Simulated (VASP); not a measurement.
# Sr (P6_3/mmc) in VASP: notebook

Sr is run at these levels: PBE; tasks: single point.

Everything below comes from runs of VASP 6.6.1. Logs are shortened: lines on timing, memory, paths and dates and some standing lists are left out, and cuts for length are marked.

### Step 1. The cell of the first run

Symmetry: P6_3/mmc, No. 194, hexagonal system. Conventional cell: a = 4.221 Å, b = 4.221 Å, c = 7.598 Å, α = 90.00°, β = 90.00°, γ = 120.00°. Within 5.5 Å of Sr (site symmetry -6m2) lie 12 Sr at 4.22 to 4.51 Å.

This isn't the form of Sr at room conditions, which is fcc.

### Step 2. Single point, PBE (58.63 Å³/atom)

Input file INCAR:

```
PREC = Accurate
ENCUT = 520
EDIFF = 1E-6
ISMEAR = 0
SIGMA = 0.15
LREAL = False
LASPH = True
NELM = 60
ALGO = Fast
ISIF = 2
LWAVE = False
LCHARG = False
GGA = PE
NBANDS = 17
```

Input file KPOINTS:

```
Automatic mesh
0
Gamma
  15 15 8
```

Input file POSCAR:

```
Sr
1.0
    4.2214284188      0.0000000000      0.0000000000
   -2.1107142094      3.6558642509      0.0000000000
    0.0000000000      0.0000000000      7.5981490110
Sr
2
Direct
    0.3333333333      0.6666666667      0.2500000000
    0.6666666667      0.3333333333      0.7500000000
```

Potentials or basis: VASP PAW PBE potentials, release 64 (Sr_sv).

On the command line:

```
$ cat potpaw_PBE.64/Sr_sv/POTCAR > POTCAR
$ mpirun -np 1 vasp_std > vasp.out
```

OUTCAR:

```text
PREC = Accurate
   ENCUT = 520
   EDIFF = 1E-6
   ISMEAR = 0
   LREAL = False
   LASPH = True
   NELM = 60
   ISIF = 2
   GGA = PE

 ion  position               nearest neighbor table
   1  0.333  0.667  0.250-   2 4.51   2 4.51   2 4.51   2 4.51   2 4.51   2 4.51
   2  0.667  0.333  0.750-   1 4.51   1 4.51   1 4.51   1 4.51   1 4.51   1 4.51

  LATTYP: Found a hexagonal cell.
 ALAT       =     4.2214284188
 C/A-ratio  =     1.7999000000

  Lattice vectors:

 A1 = (   4.2214284188,   0.0000000000,   0.0000000000)
 A2 = (  -2.1107142094,   3.6558642509,   0.0000000000)
 A3 = (   0.0000000000,   0.0000000000,   7.5981490110)

Analysis of symmetry for initial positions (statically):
=====================================================================
 Subroutine PRICEL returns:
 Original cell was already a primitive cell.

 Routine SETGRP: Setting up the symmetry group for a
 hexagonal supercell.

 Subroutine GETGRP returns: Found 24 space group operations
 (whereof 12 operations were pure point group operations)
 out of a pool of 24 trial point group operations.

The static configuration has the point symmetry D_3d.
 The point group associated with its full space group is D_6h.

Analysis of symmetry for dynamics (positions and initial velocities):
=====================================================================
 Subroutine PRICEL returns:
 Original cell was already a primitive cell.

 Routine SETGRP: Setting up the symmetry group for a
 hexagonal supercell.

 Subroutine GETGRP returns: Found 24 space group operations
 (whereof 12 operations were pure point group operations)
 out of a pool of 24 trial point group operations.

The dynamic configuration has the point symmetry D_3d.
 The point group associated with its full space group is D_6h.

 Subroutine INISYM returns: Found 24 space group operations
 (whereof 12 operations are pure point group operations),
 and found     1 'primitive' translations

----------------------------------------------------------------------------------------

                                     Primitive cell

  volume of cell :     117.2620

  direct lattice vectors                    reciprocal lattice vectors
     4.221428419  0.000000000  0.000000000     0.236886641  0.136766566  0.000000000
    -2.110714209  3.655864251  0.000000000     0.000000000  0.273533132  0.000000000
     0.000000000  0.000000000  7.598149011     0.000000000  0.000000000  0.131611001

  length of vectors
     4.221428419  4.221428419  7.598149011     0.273533132  0.273533132  0.131611001

  position of ions in fractional coordinates (direct lattice)
     0.333333333  0.666666667  0.250000000
     0.666666667  0.333333333  0.750000000

  ion indices of the primitive-cell ions
   primitive index   ion index
                 1           1
                 2           2

----------------------------------------------------------------------------------------

 KPOINTS: Automatic mesh

Automatic generation of k-mesh.
 Grid dimensions read from file:
 generate k-points for:   15   15    8

 Generating k-lattice:

  Cartesian coordinates                     Fractional coordinates (reciprocal lattice)
     0.015792443  0.009117771  0.000000000     0.066666667  0.000000000  0.000000000
     0.000000000  0.018235542  0.000000000     0.000000000  0.066666667  0.000000000
     0.000000000  0.000000000  0.016451375     0.000000000  0.000000000  0.125000000

  Length of vectors
     0.018235542  0.018235542  0.016451375

  Shift w.r.t. Gamma in fractional coordinates (k-lattice)
     0.000000000  0.000000000  0.000000000

 Subroutine IBZKPT returns following result:
 ===========================================

 Found    135 irreducible k-points:

 Following reciprocal coordinates:
            Coordinates               Weight
  0.000000  0.000000  0.000000      1.000000
  0.066667 -0.000000  0.000000      6.000000
  0.133333  0.000000  0.000000      6.000000
  0.200000 -0.000000  0.000000      6.000000
  0.266667  0.000000  0.000000      6.000000
  0.333333  0.000000  0.000000      6.000000
[... 16 lines left out ...]
  0.333333  0.200000  0.000000     12.000000
  0.400000  0.200000  0.000000      6.000000
 [... further k-points ...]
   k-points           NKPTS =    135   k-points in BZ     NKDIM =    135   number of bands    NBANDS=     17
   number of dos      NEDOS =    301   number of ions     NIONS =      2
   total plane-waves  NPLWV =  61440
   dimension x,y,z NGX =    32 NGY =   32 NGZ =   60
   dimension x,y,z NGXF=    64 NGYF=   64 NGZF=  120
   ions per type =               2
   NGX,Y,Z   is equivalent  to a cutoff of  12.60, 12.60, 13.13 a.u.
   NGXF,Y,Z  is equivalent  to a cutoff of  25.20, 25.20, 26.26 a.u.
 SYSTEM =  unknown system
   PREC   = accura    normal or accurate (medium, high low for compatibility)
   ISTART =      0    job   : 0-new  1-cont  2-samecut
   ICHARG =      2    charge: 1-file 2-atom 10-const
   ISPIN  =      1    spin polarized calculation?
   LNONCOLLINEAR =      F non collinear calculations
   LSORBIT =      F    spin-orbit coupling
   LASPH  =      T    aspherical Exc in radial PAW
   ENCUT  =  520.0 eV  38.22 Ry    6.18 a.u.   7.85  7.85 14.13*2*pi/ulx,y,z
   NELM   =     60;   NELMIN=  2; NELMDL= -5     # of ELM steps
   EDIFF  = 0.1E-05   stopping-criterion for ELM
   LREAL  =      F    real-space projection
   EDIFFG = 0.1E-04   stopping-criterion for IOM
   NSW    =      0    number of steps for IOM
   IBRION =     -1    ionic relax: 0-MD 1-quasi-New 2-CG
   NFREE  =      0    steps in history (QN), initial steepest desc. (CG)
   ISIF   =      2    stress and relaxation
   ISYM   =      2    0-nonsym 1-usesym 2-fastsym
   POTIM  = 0.5000    time-step for ionic-motion
   TEBEG  =    0.0;   TEEND  =   0.0 temperature during run
   PSTRESS=    0.0 pullay stress
   NELECT =      20.0000    total number of electrons
   NUPDOWN=      -1.0000    fix difference up-down
   EMIN   =  10.00;   EMAX   =-10.00  energy-range for DOS
   EFERMI =   0.00;   METHOD = LEGACY
   ISMEAR =     0;   SIGMA  =   0.15  broadening in eV -4-tet -1-fermi 0-gaus
   EFERMI_NEDOS =   21; number of points for ismear=-14 and -15
   IALGO  =     68    algorithm
   IMIX   =      4    mixing-type and parameters
     AMIX     =   0.40;   BMIX     =  1.00
     AMIX_MAG =   1.60;   BMIX_MAG =  1.00
  volume/ion in A,a.u.               =      58.63       395.66
  Fermi-wavevector in a.u.,A,eV,Ry     =   0.907888  1.715660 11.214753  0.824261
  Thomas-Fermi vector in A             =   2.031749
   LORBIT       =      0    0 simple, 1 ext, 2 COOP (PROOUT), +10 PAW based schemes
   GGA     = PE    functional components
   LHFCALC =     F    Hartree Fock is set to
   AEXX    =    0.0000 exact exchange contribution
   IVDW    =     0    specifies the selected vdW correction
   LEPSILON=     F    determine dielectric tensor
   LRPA    =     F    only Hartree local field effects (RPA)
 non-spin polarized calculation
 RMM-DIIS sequential band-by-band and
 Gauss-broadening in eV      SIGMA  =   0.15
  energy-cutoff  :      520.00
  volume of cell :      117.26
 maximum number of plane-waves:      3189
 NGX is ok and might be reduce to    32

 number of electron      20.0000000 magnetization

 Free energy of the ion-electron system (eV)
  ---------------------------------------------------
  ext. energy  EPLUGINS =         0.00000000
  ---------------------------------------------------
  free energy    TOTEN  =        -3.22768562 eV

  energy without entropy =       -3.20205981  energy(sigma->0) =       -3.21487272

 E-fermi :   1.3469     XC(G=0):  -7.1577

 val. band max:        1.3393820299   @ k =   0.3333   0.3333   0.1250
 cond. band min:       1.3530691252   @ k =   0.4000  -0.0000   0.0000
 fundamental gap:      0.0136870953
 Fermi energy:         1.3469205193

 k-point     1 :       0.0000    0.0000    0.0000
  band No.  band energies     occupation
      1     -35.3865      2.00000
      2     -35.3804      2.00000
      3     -17.4050      2.00000
      4     -17.2899      2.00000
      5     -17.2881      2.00000
      6     -17.2881      2.00000
[... 9 lines left out ...]
     16       3.9672      0.00000
     17       4.8276      0.00000

 k-point     2 :       0.0667   -0.0000    0.0000
  band No.  band energies     occupation
      1     -35.3860      2.00000
      2     -35.3800      2.00000
      3     -17.4029      2.00000
      4     -17.2953      2.00000
      5     -17.2901      2.00000
      6     -17.2900      2.00000
[... 9 lines left out ...]
     16       4.0306      0.00000
     17       4.7053      0.00000

 k-point     3 :       0.1333    0.0000    0.0000
  band No.  band energies     occupation
      1     -35.3845      2.00000
      2     -35.3788      2.00000
      3     -17.3968      2.00000
      4     -17.3156      2.00000
      5     -17.3041      2.00000
      6     -17.2955      2.00000
[... 9 lines left out ...]
     16       4.2194      0.00000
     17       4.3116      0.00000

 k-point     4 :       0.2000   -0.0000    0.0000
  band No.  band energies     occupation
      1     -35.3823      2.00000
      2     -35.3772      2.00000
      3     -17.3874      2.00000
      4     -17.3454      2.00000
      5     -17.3338      2.00000
      6     -17.3035      2.00000
[... 9 lines left out ...]
     16       4.2284      0.00000
     17       4.3855      0.00000
[... 343 lines left out ...]
      1     -35.3746      2.00000
      2     -35.3721      2.00000
      3     -17.4181      2.00000
      4     -17.4109      2.00000
      5     -17.3492      2.00000
      6     -17.3489      2.00000
[... 9 lines left out ...]
     16       4.4576      0.00000
     17       4.9009      0.00000

 k-point    23 :       0.3333    0.2000    0.0000
  band No.  band energies     occupation
      1     -35.3731      2.00000
      2     -35.3715      2.00000
      3     -17.4300      2.00000
      4     -17.4176      2.00000
      5     -17.3612      2.00000
      6     -17.3444      2.00000
[... 9 lines left out ...]
     16       4.5982      0.00000
     17       4.8299      0.00000

 k-point    24 :       0.4000    0.2000    0.0000
  band No.  band energies     occupation
      1     -35.3726      2.00000
      2     -35.3713      2.00000
      3     -17.4341      2.00000
      4     -17.4196      2.00000
      5     -17.3658      2.00000
      6     -17.3477      2.00000
[... 9 lines left out ...]
     16       4.7635      0.00000
     17       4.8578      0.00000

 [... further k-points ...]
[... 5 lines left out ...]
  --------------------------------------------------------------------------------------
  -------------------------------------------------------------------------------------
  Total        0.0625477      0.0625477     -1.3510518     -0.0000000      0.0000000      0.0000000
  in kB        0.8546034      0.8546034    -18.4597272     -0.0000000      0.0000000      0.0000000
  external PRESSURE =      -5.5835068 kB  Pullay stress =       0.0000000 kB

 VOLUME and BASIS-vectors are now :
 -----------------------------------------------------------------------------
  energy-cutoff  :      520.00
  volume of cell :      117.26
      direct lattice vectors                 reciprocal lattice vectors
     4.221428419  0.000000000  0.000000000     0.236886641  0.136766566  0.000000000
    -2.110714209  3.655864251  0.000000000     0.000000000  0.273533132  0.000000000
     0.000000000  0.000000000  7.598149011     0.000000000  0.000000000  0.131611001

 POSITION                                       TOTAL-FORCE (eV/Angst)
 -----------------------------------------------------------------------------------
     -0.00000      2.43724      1.89954        -0.000000      0.000000      0.000000
      2.11071      1.21862      5.69861         0.000000      0.000000      0.000000
 -----------------------------------------------------------------------------------
    total drift:                                0.000000     -0.000000      0.000000

  FREE ENERGIE OF THE ION-ELECTRON SYSTEM (eV)
  ---------------------------------------------------
  free  energy   TOTEN  =        -3.2276856248 eV

  energy  without entropy=       -3.2020598078  energy(sigma->0) =       -3.21487272
```

Run time: 2.1 min. Hardware: 1 thread of AMD EPYC 9R45 (Zen 5), shared host; peak memory 0.36 GiB.

Results:

```yaml
Free_energy: -3.2277 eV
Pressure: -0.6 GPa
Band_gap_on_the_k_mesh: zero (bands 10 and 11 overlap by 0.54 eV)
```

### Step 3. Single point, PBE (61.95 Å³/atom)

This run uses another cell than the first one, of 61.95 Å³/atom.

Input file INCAR:

```
PREC = Accurate
ENCUT = 520
EDIFF = 1E-7
ISMEAR = 0
SIGMA = 0.15
LREAL = F
LASPH = T
NELM = 60
ALGO = Fast
ISIF = 2
LWAVE = F
LCHARG = F
GGA = PE
NBANDS = 17
```

KPOINTS is that of step 2.

Input file POSCAR:

```
Sr
1.0
    4.7092376011      0.0000000000      0.0000000000
   -2.3546188006      4.0783193950      0.0000000000
    0.0000000000      0.0000000000      6.4511845898
Sr
2
Direct
    0.3333333333      0.6666666667      0.2500000000
    0.6666666667      0.3333333333      0.7500000000
```

Potentials or basis: VASP PAW PBE potentials, release 64 (Sr_sv).

On the command line:

```
$ cat potpaw_PBE.64/Sr_sv/POTCAR > POTCAR
$ mpirun -np 1 vasp_std > vasp.out
```

OUTCAR:

```text
PREC = Accurate
   ENCUT = 520
   EDIFF = 1E-7
   ISMEAR = 0
   LREAL = F
   LASPH = T
   NELM = 60
   ISIF = 2
   GGA = PE

 ion  position               nearest neighbor table
   1  0.333  0.667  0.250-   2 4.22   2 4.22   2 4.22   2 4.22   2 4.22   2 4.22
   2  0.667  0.333  0.750-   1 4.22   1 4.22   1 4.22   1 4.22   1 4.22   1 4.22

  LATTYP: Found a hexagonal cell.
 ALAT       =     4.7092376011
 C/A-ratio  =     1.3699000000

  Lattice vectors:

[... 194 lines left out ...]
      4     -17.6243      2.00000
      5     -17.6243      2.00000
      6     -17.5807      2.00000
[... 457 lines left out ...]
      4     -17.6687      2.00000
      5     -17.6456      2.00000
      6     -17.6339      2.00000
[... 9 lines left out ...]
     16       4.0685      0.00000
     17       4.7789      0.00000

 [... further k-points ...]
[... 5 lines left out ...]
  --------------------------------------------------------------------------------------
  -------------------------------------------------------------------------------------
  Total       -1.2997510     -1.2997510      0.5449650      0.0000000      0.0000000      0.0000000
  in kB      -16.8073569    -16.8073569      7.0470584      0.0000000      0.0000000      0.0000000
  external PRESSURE =      -8.8558851 kB  Pullay stress =       0.0000000 kB

 VOLUME and BASIS-vectors are now :
 -----------------------------------------------------------------------------
  energy-cutoff  :      520.00
  volume of cell :      123.90
      direct lattice vectors                 reciprocal lattice vectors
     4.709237601  0.000000000  0.000000000     0.212348598  0.122599520  0.000000000
    -2.354618801  4.078319395  0.000000000     0.000000000  0.245199040  0.000000000
     0.000000000  0.000000000  6.451184590     0.000000000  0.000000000  0.155010291

 POSITION                                       TOTAL-FORCE (eV/Angst)
 -----------------------------------------------------------------------------------
     -0.00000      2.71888      1.61280         0.000000     -0.000000      0.000000
      2.35462      1.35944      4.83839        -0.000000      0.000000      0.000000
 -----------------------------------------------------------------------------------
    total drift:                                0.000000     -0.000000      0.000000

  FREE ENERGIE OF THE ION-ELECTRON SYSTEM (eV)
  ---------------------------------------------------
  free  energy   TOTEN  =        -3.1148639146 eV

  energy  without entropy=       -3.0838017509  energy(sigma->0) =       -3.09933283
```

stdout:

```text
POSCAR found type information on POSCAR Sr
 POSCAR found :  1 types and       2 ions
 scaLAPACK will be used
 LDA part: xc-table for (Slater+PW92), standard interpolation
[... 27 lines left out ...]
 num prob  num prob  num prob RMM:  17    -0.311486386598E+01   -0.27449E-06   -0.28923E-07  4957   0.219E-03    0.510E-04
 num prob  num prob  num prob  num prob  num prob  num prob  num prob WARNING in EDDRMM: call to ZHEGV failed, returncode =   6  3      9
WARNING in EDDRMM: call to ZHEGV failed, returncode =   6  3     13
 num prob WARNING in EDDRMM: call to ZHEGV failed, returncode =   8  4     14
 num prob  num prob  num prob  num prob WARNING in EDDRMM: call to ZHEGV failed, returncode =   8  4     14
 num prob  num prob  num prob  num prob  num prob  num prob  num prob  num prob  num prob  num prob  num prob  num prob  num prob  num prob  num prob  num prob  num prob  num prob  num prob RMM:  18    -0.311486391463E+01   -0.48649E-07   -0.20543E-07  4163   0.147E-03
```

It took 3 min on 1 thread of AMD EPYC 9R45 (Zen 5), shared host; peak memory 0.38 GiB.

Results:

```
Free energy            : -3.1149 eV
Pressure               : -0.9 GPa
Band gap on the k mesh : zero (bands 10 and 11 overlap by 0.36 eV)
```

Levels at points of the mesh, in eV from the Fermi level:
```
           k point  band 7  band 8  band 9  band 10  band 11  band 12  band 13  band 14
(0.00, 0.00, 0.00)  -18.76  -18.74   -3.44    -0.61     0.68     1.94     1.94     2.43
(0.00, 0.00, 0.50)  -18.78  -18.78   -2.35    -2.35     1.78     1.78     1.78     1.78
```
